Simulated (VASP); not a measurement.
The system is Pb.

```xyz
1
Lattice="0.0000 2.4650 2.4650 2.4650 0.0000 2.4650 2.4650 2.4650 0.0000" Properties=species:S:1:pos:R:3 pbc="T T T"
Pb    0.0000    0.0000    0.0000
```

```yaml
Program: VASP 6.6.1
Task: relaxation of cell and atoms
Functional: PBE
Potentials_or_basis: VASP PAW PBE potentials, release 64 (Pb_d)
Cutoff: 500 eV
k_mesh: 14 × 14 × 14
Occupations: gaussian, width 0.1 eV
Spin: no spin polarisation
```

At the start: pressure 3.0 GPa; volume 29.96 Å³/atom.

Problem. Where does the relaxation end?

Solution. Over 5 steps the energy falls by 18.1 meV/atom and the volume is 32.00 Å³/atom (+6.8 %); space group Fm-3m (No. 225, to 0.1 Å) before and after.

Step by step:
| step | energy change (eV) | largest force (eV/Å) | pressure (GPa) | volume (Å³) |
| --- | --- | --- | --- | --- |
| 1 | 0.0000 | 0.0000 | 3.03 | 29.96 |
| 2 | -0.0172 | 0.0000 | -0.56 | 32.48 |
| 3 | -0.0181 | 0.0000 | 0.01 | 31.99 |
| 4 | -0.0181 | 0.0000 | -0.04 | 32.03 |
| 5 | -0.0181 | 0.0000 | 0.00 | 32.00 |

Final structure:
```
Pb
1.0
     0.00000    2.51991    2.51991
     2.51991    0.00000    2.51991
     2.51991    2.51991    0.00000
Pb
1
Direct
  0.00000 0.00000 0.00000
```

Cost: the PBE cell relaxation behind this needed 83 s of wall time on one MPI rank of Intel Xeon 8481C. Launch command: `mpirun -np 1 vasp_std > vasp.out`. The host was shared, so the time is rough.
